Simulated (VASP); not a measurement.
# Te (P6_3/mmc) in VASP: a series of runs

Te is run at these levels: BLYP; tasks: single point.

All numbers are computed with VASP 6.6.1; they aren't measurements. Logs are shortened: lines on timing, memory, paths and dates and some standing lists are left out, and cuts for length are marked.

## Step 1: The cell of the first run

It takes space group P6_3/mmc (No. 194, hexagonal). Conventional cell: a = 4.188 Å, b = 4.188 Å, c = 4.297 Å, α = 90.00°, β = 90.00°, γ = 120.00°. Within 4.3 Å of Te (site symmetry -6m2) lie 14 Te at 3.23 to 4.30 Å.

This isn't the form of Te at room conditions, which is trigonal, of chains.

## Step 2: Single point, BLYP (32.63 Å³/atom)

INCAR reads:

```
AGGAC = 1.0
AGGAX = 1.0
ALDAC = 0.0
ALDAX = 1.0
ALGO = Normal
EDIFF = 1E-6
ENCUT = 500
GGA = B5
GGA_COMPAT = False
ISIF = 2
ISMEAR = -1
LASPH = True
LCHARG = False
LREAL = False
LWAVE = False
NBANDS = 13
NELM = 120
PREC = Accurate
SIGMA = 0.1
```

KPOINTS reads:

```
k-points
0
Gamma
  10 10 8
```

POSCAR reads:

```
Te
1.0
    4.1877922877      0.0000000000      0.0000000000
   -2.0938961438      3.6267345069      0.0000000000
    0.0000000000      0.0000000000      4.2974676829
Te
2
Direct
    0.3333333333      0.6666666667      0.2500000000
    0.6666666667      0.3333333333      0.7500000000
```

Potentials or basis: VASP PAW PBE potentials, release 64 (Te).

Launch:

```
cat potpaw_PBE.64/Te/POTCAR > POTCAR
mpirun -np 1 vasp_std > vasp.out
```

OUTCAR:

```text
EDIFF = 1E-6
   ENCUT = 500
   GGA = B5
   ISIF = 2
   ISMEAR = -1
   LASPH = True
   LREAL = False
   NELM = 120
   PREC = Accurate

 ion  position               nearest neighbor table
   1  0.333  0.667  0.250-   2 3.23   2 3.23   2 3.23   2 3.23   2 3.23   2 3.23
   2  0.667  0.333  0.750-   1 3.23   1 3.23   1 3.23   1 3.23   1 3.23   1 3.23

  LATTYP: Found a hexagonal cell.
 ALAT       =     4.1877922877
 C/A-ratio  =     1.0261893111

  Lattice vectors:

 A1 = (   4.1877922877,   0.0000000000,   0.0000000000)
 A2 = (  -2.0938961438,   3.6267345069,   0.0000000000)
 A3 = (   0.0000000000,   0.0000000000,   4.2974676829)

Analysis of symmetry for initial positions (statically):
=====================================================================
 Subroutine PRICEL returns:
 Original cell was already a primitive cell.

 Routine SETGRP: Setting up the symmetry group for a
 hexagonal supercell.

 Subroutine GETGRP returns: Found 24 space group operations
 (whereof 12 operations were pure point group operations)
 out of a pool of 24 trial point group operations.

The static configuration has the point symmetry D_3d.
 The point group associated with its full space group is D_6h.

Analysis of symmetry for dynamics (positions and initial velocities):
=====================================================================
 Subroutine PRICEL returns:
 Original cell was already a primitive cell.

 Routine SETGRP: Setting up the symmetry group for a
 hexagonal supercell.

 Subroutine GETGRP returns: Found 24 space group operations
 (whereof 12 operations were pure point group operations)
 out of a pool of 24 trial point group operations.

The dynamic configuration has the point symmetry D_3d.
 The point group associated with its full space group is D_6h.

 Subroutine INISYM returns: Found 24 space group operations
 (whereof 12 operations are pure point group operations),
 and found     1 'primitive' translations

----------------------------------------------------------------------------------------

                                     Primitive cell

  volume of cell :      65.2700

  direct lattice vectors                    reciprocal lattice vectors
     4.187792288  0.000000000  0.000000000     0.238789303  0.137865068  0.000000000
    -2.093896144  3.626734507  0.000000000     0.000000000  0.275730136  0.000000000
     0.000000000  0.000000000  4.297467683     0.000000000  0.000000000  0.232695176

  length of vectors
[... 91 lines left out ...]
   TEBEG  =    0.0;   TEEND  =   0.0 temperature during run
   PSTRESS=    0.0 pullay stress
   NELECT =      12.0000    total number of electrons
   NUPDOWN=      -1.0000    fix difference up-down
   EMIN   =  10.00;   EMAX   =-10.00  energy-range for DOS
   EFERMI =   0.00;   METHOD = LEGACY
   ISMEAR =    -1;   SIGMA  =   0.10  broadening in eV -4-tet -1-fermi 0-gaus
   EFERMI_NEDOS =   21; number of points for ismear=-14 and -15
   IALGO  =     38    algorithm
   IMIX   =      4    mixing-type and parameters
     AMIX     =   0.40;   BMIX     =  1.00
     AMIX_MAG =   1.60;   BMIX_MAG =  1.00
  volume/ion in A,a.u.               =      32.63       220.23
  Fermi-wavevector in a.u.,A,eV,Ry     =   0.930888  1.759123 11.790161  0.866552
  Thomas-Fermi vector in A             =   2.057324
   LORBIT       =      0    0 simple, 1 ext, 2 COOP (PROOUT), +10 PAW based schemes
   GGA     = B5    functional components
   LHFCALC =     F    Hartree Fock is set to
   AEXX    =    0.0000 exact exchange contribution
   IVDW    =     0    specifies the selected vdW correction
   LEPSILON=     F    determine dielectric tensor
   LRPA    =     F    only Hartree local field effects (RPA)
 non-spin polarized calculation
  energy-cutoff  :      500.00
  volume of cell :       65.27
 maximum number of plane-waves:      1696
 NGX is ok and might be reduce to    32

 number of electron      12.0000001 magnetization

 Free energy of the ion-electron system (eV)
  ---------------------------------------------------
  ext. energy  EPLUGINS =         0.00000000
  ---------------------------------------------------
  free energy    TOTEN  =        -4.59200933 eV

  energy without entropy =       -4.55104972  energy(sigma->0) =       -4.57152952

 E-fermi :   6.7501     XC(G=0):  -8.6874

 val. band max:        6.7428962714   @ k =   0.4000   0.0000   0.0000
 cond. band min:       6.7901966227   @ k =   0.2000   0.1000   0.0000
 fundamental gap:      0.0473003513
 Fermi energy:         6.7500639167

 k-point     1 :       0.0000    0.0000    0.0000
  band No.  band energies     occupation
      1      -6.6739      2.00000
      2      -1.8899      2.00000
      3       2.7955      2.00000
      4       4.6333      2.00000
      5       4.6333      2.00000
      6       7.4183      0.00250
      7       7.4183      0.00250
      8       9.7111      0.00000
      9      10.2230      0.00000
     10      12.6962      0.00000
     11      14.7688      0.00000
     12      14.7688      0.00000
     13      15.9470      0.00000
[... 354 lines left out ...]
  band No.  band energies     occupation
      1      -5.1291      2.00000
      2      -3.7459      2.00000
      3       2.5790      2.00000
      4       3.3889      2.00000
      5       4.7661      2.00000
      6       5.4916      1.99999
      7       7.7410      0.00010
      8       8.1496      0.00000
      9      11.0003      0.00000
     10      13.7206      0.00000
     11      15.2408      0.00000
     12      15.3302      0.00000
     13      16.9254      0.00000

 [... further k-points ...]

------------------------ aborting loop because EDIFF is reached ----------------------------------------

  FORCE on cell =-STRESS in cart. coord.  units (eV):
  Direction    XX          YY          ZZ          XY          YZ          ZX
  --------------------------------------------------------------------------------------
  -------------------------------------------------------------------------------------
  Total        1.2725465      1.2725465      1.9870922      0.0000000      0.0000000      0.0000000
  in kB       31.2371023     31.2371023     48.7770003      0.0000000      0.0000000      0.0000000
  external PRESSURE =      37.0837350 kB  Pullay stress =       0.0000000 kB

 VOLUME and BASIS-vectors are now :
 -----------------------------------------------------------------------------
  energy-cutoff  :      500.00
  volume of cell :       65.27
      direct lattice vectors                 reciprocal lattice vectors
     4.187792288  0.000000000  0.000000000     0.238789303  0.137865068  0.000000000
    -2.093896144  3.626734507  0.000000000     0.000000000  0.275730136  0.000000000
     0.000000000  0.000000000  4.297467683     0.000000000  0.000000000  0.232695176

 POSITION                                       TOTAL-FORCE (eV/Angst)
 -----------------------------------------------------------------------------------
     -0.00000      2.41782      1.07437        -0.000000      0.000000      0.000000
      2.09390      1.20891      3.22310         0.000000     -0.000000      0.000000
 -----------------------------------------------------------------------------------
    total drift:                               -0.000000      0.000000      0.000000

  FREE ENERGIE OF THE ION-ELECTRON SYSTEM (eV)
  ---------------------------------------------------
  free  energy   TOTEN  =        -4.5920093305 eV

  energy  without entropy=       -4.5510497192  energy(sigma->0) =       -4.57152952
```

Wall time 43 s (1 thread of Intel Xeon 8259CL, shared host); peak memory 0.19 GiB.

Results:

```yaml
Free_energy: -4.5920 eV
Pressure: 3.7 GPa
Band_gap_on_the_k_mesh: zero (bands 6 and 7 overlap by 1.53 eV)
```

Levels at points of the mesh, in eV from the Fermi level:
```tsv
k point	band 4	band 5	band 6	band 7	band 8	band 9
(0.00, 0.00, 0.00)	-2.12	-2.12	0.67	0.67	2.96	3.47
(0.50, 0.00, 0.00)	-3.38	-2.27	-0.45	-0.45	2.02	3.50
(0.00, 0.00, 0.50)	-0.89	-0.66	-0.66	-0.66	-0.66	6.43
(0.50, 0.00, 0.50)	-5.15	-1.45	-1.45	1.03	1.03	7.53
```

Caveat: the cell stands under pressure; the PAW data sets were made with another functional, which shifts forces and pressure a little; spin-orbit coupling is left out, which moves the levels of the heavy elements.

## Step 3: Single point, BLYP (34.05 Å³/atom)

This run uses another cell than the first one, of 34.05 Å³/atom.

INCAR reads:

```
AGGAC    = 1.0          
AGGAX    = 1.0          
ALDAC    = 0.0          
ALDAX    = 1.0          
ALGO     = Normal         # electronic algorithm
EDIFF    = 1E-6           # SCF threshold, eV
ENCUT    = 500            # plane-wave cutoff, eV
GGA      = B5             # functional
GGA_COMPAT= False        
ISIF     = 2              # what is computed and relaxed
ISMEAR   = -1             # smearing method
LASPH    = True           # aspherical terms in the spheres
LCHARG   = True           # write CHGCAR
LELF     = True           # ELF
LREAL    = False          # projectors in reciprocal space
LVHAR    = True         
LWAVE    = False          # write WAVECAR
NBANDS   = 13             # bands
NELM     = 120            # most SCF steps
PREC     = Accurate       # precision mode
SIGMA    = 0.1            # smearing width, eV
```

KPOINTS is that of step 2.

POSCAR reads:

```
Te
1.0
    4.2476259757      0.0000000000      0.0000000000
   -2.1238129878      3.6785520007      0.0000000000
    0.0000000000      0.0000000000      4.3588683740
Te
2
Direct
    0.3333333333      0.6666666667      0.2500000000
    0.6666666667      0.3333333333      0.7500000000
```

Potentials or basis: VASP PAW PBE potentials, release 64 (Te).

Launch:

```
cat potpaw_PBE.64/Te/POTCAR > POTCAR
mpirun -np 1 vasp_std > vasp.out
```

Run time: 46 s. Hardware: 1 thread of Intel Xeon 8259CL, shared host; peak memory 0.2 GiB.

Results (log left out):

```yaml
Free_energy: -4.6388 eV
Pressure: 1.6 GPa
Band_gap_on_the_k_mesh: zero (bands 6 and 7 overlap by 1.52 eV)
```

Stress tensor (GPa, compression positive):
```
1.42 0.00 0.00
0.00 1.42 0.00
0.00 0.00 2.10
```

Levels at points of the mesh, in eV from the Fermi level:
```
           k point  band 3  band 4  band 5  band 6  band 7  band 8  band 9  band 10
(0.00, 0.00, 0.00)   -3.75   -2.01   -2.01    0.65    0.65    2.77    3.63     5.93
(0.50, 0.00, 0.00)   -3.25   -3.20   -2.15   -0.45   -0.41    1.89    3.66     7.84
(0.00, 0.00, 0.50)   -0.93   -0.93   -0.63   -0.63   -0.63   -0.63    6.49     6.49
(0.50, 0.00, 0.50)   -4.87   -4.87   -1.36   -1.36    1.03    1.03    7.38     7.38
```

Caveat: the PAW data sets were made with another functional, which shifts forces and pressure a little; spin-orbit coupling is left out, which moves the levels of the heavy elements.

## Step 4: Single point, BLYP (35.47 Å³/atom)

This run uses another cell than the first one, of 35.47 Å³/atom.

INCAR reads:

```
SYSTEM = Te
PREC = Accurate
ENCUT = 500
EDIFF = 1E-6
ISMEAR = -1
SIGMA = 0.1
LREAL = .False.
LASPH = .True.
NELM = 120
ALGO = Normal
ISIF = 2
LWAVE = .False.
LCHARG = .True.
GGA = B5
ALDAX = 1.0
AGGAX = 1.0
AGGAC = 1.0
ALDAC = 0.0
LELF = .True.
LVHAR = .True.
NBANDS = 13
GGA_COMPAT = .False.
```

KPOINTS reads:

```
regular mesh
0
Gamma
  10 10 8
  0 0 0
```

POSCAR reads:

```
Te
1.0
    4.3058198643      0.0000000000      0.0000000000
   -2.1529099321      3.7289493866      0.0000000000
    0.0000000000      0.0000000000      4.4185863204
Te
2
Direct
    0.3333333333      0.6666666667      0.2500000000
    0.6666666667      0.3333333333      0.7500000000
```

Potentials or basis: VASP PAW PBE potentials, release 64 (Te).

Launch:

```
cat potpaw_PBE.64/Te/POTCAR > POTCAR
mpirun -np 1 vasp_std > vasp.out
```

OUTCAR:

```text
SYSTEM = Te
   PREC = Accurate
   ENCUT = 500
   EDIFF = 1E-6
   ISMEAR = -1
   LREAL = .False.
   LASPH = .True.
   NELM = 120
   ISIF = 2
   GGA = B5

 ion  position               nearest neighbor table
   1  0.333  0.667  0.250-   2 3.33   2 3.33   2 3.33   2 3.33   2 3.33   2 3.33
   2  0.667  0.333  0.750-   1 3.33   1 3.33   1 3.33   1 3.33   1 3.33   1 3.33

  LATTYP: Found a hexagonal cell.
 ALAT       =     4.3058198643
 C/A-ratio  =     1.0261893111

  Lattice vectors:

[... 572 lines left out ...]

------------------------ aborting loop because EDIFF is reached ----------------------------------------

  FORCE on cell =-STRESS in cart. coord.  units (eV):
  Direction    XX          YY          ZZ          XY          YZ          ZX
  --------------------------------------------------------------------------------------
  -------------------------------------------------------------------------------------
  Total        0.0375609      0.0375609     -0.0508450      0.0000000     -0.0000000      0.0000000
  in kB        0.8482431      0.8482431     -1.1482424      0.0000000     -0.0000000      0.0000000
  external PRESSURE =       0.1827480 kB  Pullay stress =       0.0000000 kB

 VOLUME and BASIS-vectors are now :
 -----------------------------------------------------------------------------
  energy-cutoff  :      500.00
  volume of cell :       70.95
      direct lattice vectors                 reciprocal lattice vectors
     4.305819864  0.000000000  0.000000000     0.232243808  0.134086025  0.000000000
    -2.152909932  3.728949387  0.000000000     0.000000000  0.268172050  0.000000000
     0.000000000  0.000000000  4.418586320     0.000000000  0.000000000  0.226316728

 POSITION                                       TOTAL-FORCE (eV/Angst)
 -----------------------------------------------------------------------------------
     -0.00000      2.48597      1.10465         0.000000      0.000000      0.000000
      2.15291      1.24298      3.31394        -0.000000     -0.000000      0.000000
 -----------------------------------------------------------------------------------
    total drift:                                0.000000     -0.000000      0.000000

  FREE ENERGIE OF THE ION-ELECTRON SYSTEM (eV)
  ---------------------------------------------------
  free  energy   TOTEN  =        -4.6530019139 eV

  energy  without entropy=       -4.6068410739  energy(sigma->0) =       -4.62992149
```

stdout:

```text
POSCAR found type information on POSCAR Te
 POSCAR found :  1 types and       2 ions
 scaLAPACK will be used
 -----------------------------------------------------------------------------
|                                                                             |
|                                                                             |
|     You enforced a specific xc type in the INCAR file but a different       |
|     I HOPE YOU KNOW WHAT YOU ARE DOING!                                     |
|                                                                             |
 -----------------------------------------------------------------------------

 LDA part: xc-table for (Slater(with rela. corr.)+VWN5), standard interpolation
 POSCAR, INCAR and KPOINTS ok, starting setup
 FFT: planning ... GRIDC
 FFT: planning ... GRID_SOFT
 FFT: planning ... GRID
 WAVECAR not read
 entering main loop
```

It took 50 s on 1 thread of Intel Xeon 8259CL, shared host; peak memory 0.2 GiB.

What came out:

- Free energy: -4.6530 eV
- Pressure: 0.0 GPa
- Band gap on the k mesh: zero (bands 6 and 7 overlap by 1.51 eV)

Stress tensor (GPa, compression positive):
```
 0.08  0.00  0.00
 0.00  0.08  0.00
 0.00  0.00 -0.11
```

Caveat: the PAW data sets were made with another functional, which shifts forces and pressure a little; spin-orbit coupling is left out, which moves the levels of the heavy elements.

(Part 1 of 2 ends here.)

The gap in the log of VASP goes by the Fermi energy; the results here count the filled bands.